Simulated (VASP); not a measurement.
# Be2S (F-43m) in VASP: single point with PBE

Aim: the single point of Be2S with PBE.

Everything below comes from runs of VASP 6.6.1. Logs are shortened: lines on timing, memory, paths and dates and some standing lists are left out, and cuts for length are marked.

**1. The cell of the first run**

Symmetry: F-43m, No. 216, cubic system. Conventional cell: a = 5.272 Å, b = 5.272 Å, c = 5.272 Å, α = 90.00°, β = 90.00°, γ = 90.00°. Be (site symmetry -43m) has 4 Be at 2.28 Å and 4 S at 2.28 Å within 3.0 Å. Be (site symmetry -43m) has 4 Be at 2.28 Å and 6 S at 2.64 Å within 3.0 Å. Within 3.0 Å of S (site symmetry -43m) lie 10 Be at 2.28 to 2.64 Å.

The cell was generated, and may not be a known phase.

**2. Single point, PBE**

File INCAR:

```
PREC = Accurate
ENCUT = 600
EDIFF = 1E-6
ISMEAR = 0
SIGMA = 0.2
LREAL = False
LASPH = True
NELM = 120
ALGO = Normal
ISIF = 2
LWAVE = False
LCHARG = True
GGA = PE
LELF = True
LVHAR = True
NBANDS = 12
GGA_COMPAT = False
```

File KPOINTS:

```
regular mesh
0
Gamma
  6 6 6
```

File POSCAR:

```
Be2S
1.0
    0.0000000000      2.6362072999      2.6362072999
    2.6362072999      0.0000000000      2.6362072999
    2.6362072999      2.6362072999      0.0000000000
Be S
2 1
Direct
    0.2500000000      0.2500000000      0.2500000000
    0.5000000000      0.5000000000      0.5000000000
    0.0000000000      0.0000000000      0.0000000000
```

Potentials or basis: VASP PAW PBE potentials, release 64 (Be, S).

On the command line:

```sh
$ cat potpaw_PBE.64/Be/POTCAR potpaw_PBE.64/S/POTCAR > POTCAR
$ mpirun -np 1 vasp_std > vasp.out
```

OUTCAR:

```text
PREC = Accurate
   ENCUT = 600
   EDIFF = 1E-6
   ISMEAR = 0
   LREAL = False
   LASPH = True
   NELM = 120
   ISIF = 2
   GGA = PE

 ion  position               nearest neighbor table
   1  0.250  0.250  0.250-   3 2.28   3 2.28   3 2.28   2 2.28   2 2.28   2 2.28   3 2.28   2 2.28

   2  0.500  0.500  0.500-   1 2.28   1 2.28   1 2.28   1 2.28
   3  0.000  0.000  0.000-   1 2.28   1 2.28   1 2.28   1 2.28

  LATTYP: Found a face centered cubic cell.
 ALAT       =     5.2724145998

  Lattice vectors:

 A1 = (   0.0000000000,   2.6362072999,   2.6362072999)
 A2 = (   2.6362072999,   0.0000000000,   2.6362072999)
 A3 = (   2.6362072999,   2.6362072999,   0.0000000000)

Analysis of symmetry for initial positions (statically):
=====================================================================
 Subroutine PRICEL returns:
 Original cell was already a primitive cell.

 Routine SETGRP: Setting up the symmetry group for a
 face centered cubic supercell.

 Subroutine GETGRP returns: Found 24 space group operations
 (whereof 24 operations were pure point group operations)
 out of a pool of 48 trial point group operations.

The static configuration has the point symmetry T_d .

Analysis of symmetry for dynamics (positions and initial velocities):
=====================================================================
 Subroutine PRICEL returns:
 Original cell was already a primitive cell.

 Routine SETGRP: Setting up the symmetry group for a
 face centered cubic supercell.

 Subroutine GETGRP returns: Found 24 space group operations
 (whereof 24 operations were pure point group operations)
 out of a pool of 48 trial point group operations.

The dynamic configuration has the point symmetry T_d .

 Subroutine INISYM returns: Found 24 space group operations
 (whereof 24 operations are pure point group operations),
 and found     1 'primitive' translations

----------------------------------------------------------------------------------------

                                     Primitive cell

  volume of cell :      36.6411

  direct lattice vectors                    reciprocal lattice vectors
     0.000000000  2.636207300  2.636207300    -0.189666420  0.189666420  0.189666420
     2.636207300  0.000000000  2.636207300     0.189666420 -0.189666420  0.189666420
     2.636207300  2.636207300  0.000000000     0.189666420  0.189666420 -0.189666420

[... 86 lines left out ...]
   PSTRESS=    0.0 pullay stress
   NELECT =      10.0000    total number of electrons
   NUPDOWN=      -1.0000    fix difference up-down
   EMIN   =  10.00;   EMAX   =-10.00  energy-range for DOS
   EFERMI =   0.00;   METHOD = LEGACY
   ISMEAR =     0;   SIGMA  =   0.20  broadening in eV -4-tet -1-fermi 0-gaus
   EFERMI_NEDOS =   21; number of points for ismear=-14 and -15
   IALGO  =     38    algorithm
   IMIX   =      4    mixing-type and parameters
     AMIX     =   0.40;   BMIX     =  1.00
     AMIX_MAG =   1.60;   BMIX_MAG =  1.00
  volume/ion in A,a.u.               =      12.21        82.42
  Fermi-wavevector in a.u.,A,eV,Ry     =   1.061904  2.006708 15.342476  1.127640
  Thomas-Fermi vector in A             =   2.197336
   LORBIT       =      0    0 simple, 1 ext, 2 COOP (PROOUT), +10 PAW based schemes
   GGA     = PE    functional components
   LHFCALC =     F    Hartree Fock is set to
   AEXX    =    0.0000 exact exchange contribution
   IVDW    =     0    specifies the selected vdW correction
   LEPSILON=     F    determine dielectric tensor
   LRPA    =     F    only Hartree local field effects (RPA)
 non-spin polarized calculation
 Gauss-broadening in eV      SIGMA  =   0.20
  energy-cutoff  :      600.00
  volume of cell :       36.64
 maximum number of plane-waves:      1243
 NGX is ok and might be reduce to    30

 number of electron      10.0000000 magnetization

 number of electron       9.9999999 magnetization

 Free energy of the ion-electron system (eV)
  ---------------------------------------------------
  ext. energy  EPLUGINS =         0.00000000
  ---------------------------------------------------
  free energy    TOTEN  =       -10.06831968 eV

  energy without entropy =      -10.04630616  energy(sigma->0) =      -10.05731292

 E-fermi :   7.2463     XC(G=0): -10.1746

 val. band max:        7.2283583090   @ k =   0.5000   0.0000   0.0000
 cond. band min:       7.4202338905   @ k =  -0.3333   0.3333   0.1667
 fundamental gap:      0.1918755815
 Fermi energy:         7.2463108633

 k-point     1 :       0.0000    0.0000    0.0000
  band No.  band energies     occupation
      1      -9.1423      2.00000
      2       3.1989      2.00000
      3       3.1989      2.00000
      4       3.1989      2.00000
      5       5.3921      2.00000
      6       8.1851      0.00000
      7       8.1851      0.00000
      8       8.1851      0.00000
      9      12.4920      0.00000
     10      12.4920      0.00000
     11      12.4920      0.00000
     12      14.5934      0.00000
[... 211 lines left out ...]
 k-point    16 :      -0.3333    0.5000    0.1667
  band No.  band energies     occupation
      1      -7.5050      2.00000
      2      -0.9471      2.00000
      3       0.1869      2.00000
      4       0.3176      2.00000
      5       5.8469      2.00000
      6       9.3462      0.00000
      7       9.4559      0.00000
      8      12.1184      0.00000
      9      12.6550      0.00000
     10      15.0959      0.00000
     11      16.3779      0.00000
     12      17.2852      0.00000

------------------------ aborting loop because EDIFF is reached ----------------------------------------

  FORCE on cell =-STRESS in cart. coord.  units (eV):
  Direction    XX          YY          ZZ          XY          YZ          ZX
  --------------------------------------------------------------------------------------
  -------------------------------------------------------------------------------------
  Total        0.0435681      0.0435681      0.0435681      0.0000000      0.0000000      0.0000000
  in kB        1.9050684      1.9050684      1.9050684      0.0000000      0.0000000      0.0000000
  external PRESSURE =       1.9050684 kB  Pullay stress =       0.0000000 kB

 VOLUME and BASIS-vectors are now :
 -----------------------------------------------------------------------------
  energy-cutoff  :      600.00
  volume of cell :       36.64
      direct lattice vectors                 reciprocal lattice vectors
     0.000000000  2.636207300  2.636207300    -0.189666420  0.189666420  0.189666420
     2.636207300  0.000000000  2.636207300     0.189666420 -0.189666420  0.189666420
     2.636207300  2.636207300  0.000000000     0.189666420  0.189666420 -0.189666420

 POSITION                                       TOTAL-FORCE (eV/Angst)
 -----------------------------------------------------------------------------------
      1.31810      1.31810      1.31810        -0.000000     -0.000000     -0.000000
      2.63621      2.63621      2.63621         0.000000      0.000000      0.000000
      0.00000      0.00000      0.00000         0.000000      0.000000      0.000000
 -----------------------------------------------------------------------------------
    total drift:                               -0.000000     -0.000000     -0.000000

  FREE ENERGIE OF THE ION-ELECTRON SYSTEM (eV)
  ---------------------------------------------------
  free  energy   TOTEN  =       -10.0683196813 eV

  energy  without entropy=      -10.0463061647  energy(sigma->0) =      -10.05731292
```

OSZICAR:

```text
N       E                     dE             d eps       ncg     rms          rms(c)
DAV:   1     0.174336284407E+02    0.17434E+02   -0.45886E+03   384   0.772E+02
DAV:   2    -0.879340356919E+01   -0.26227E+02   -0.25068E+02   520   0.128E+02
DAV:   3    -0.101936976098E+02   -0.14003E+01   -0.13868E+01   516   0.242E+01
DAV:   4    -0.102074610547E+02   -0.13763E-01   -0.13751E-01   464   0.278E+00
DAV:   5    -0.102076527817E+02   -0.19173E-03   -0.19172E-03   508   0.340E-01    0.150E+01
DAV:   6    -0.100885831063E+02    0.11907E+00   -0.25852E-01   448   0.214E+00    0.881E+00
DAV:   7    -0.100694019561E+02    0.19181E-01   -0.56731E-02   516   0.133E+00    0.176E+00
DAV:   8    -0.100682764052E+02    0.11256E-02   -0.76307E-03   456   0.421E-01    0.140E-01
DAV:   9    -0.100682857240E+02   -0.93188E-05   -0.38953E-04   480   0.131E-01    0.364E-02
DAV:  10    -0.100683147159E+02   -0.28992E-04   -0.31816E-05   452   0.364E-02    0.276E-02
DAV:  11    -0.100683194131E+02   -0.46972E-05   -0.80896E-06   456   0.167E-02    0.263E-02
DAV:  12    -0.100683196813E+02   -0.26819E-06   -0.74371E-07   380   0.499E-03
   1 F= -.10068320E+02 E0= -.10057313E+02  d E =-.220135E-01
```

Run time: 9.3 s. Hardware: 1 thread of Intel Xeon 8481C, shared host; peak memory 0.16 GiB.

Results:

* Free energy: -10.0683 eV
* Pressure: 0.2 GPa
* Band gap on the k mesh: 0.07 eV (least direct gap 0.26 eV)

Levels at points of the mesh, in eV from the valence-band top:
```csv
k point,band 1,band 2,band 3,band 4,band 5,band 6,band 7,band 8,band 9,band 10
"(0.00, 0.00, 0.00)",-16.31,-3.96,-3.96,-3.96,-1.77,1.02,1.02,1.02,5.33,5.33
"(0.50, 0.00, 0.00)",-15.12,-9.09,-4.57,-4.57,-0.95,0.06,0.06,3.57,7.83,7.83
"(0.50, 0.50, 0.00)",-14.68,-8.47,-6.31,-6.31,-3.11,0.68,5.07,5.07,6.36,9.31
```

Caveat: the smearing spreads over this small gap. A k mesh can miss the band edges.

The gap in the log of VASP goes by the Fermi energy; the results here count the filled bands.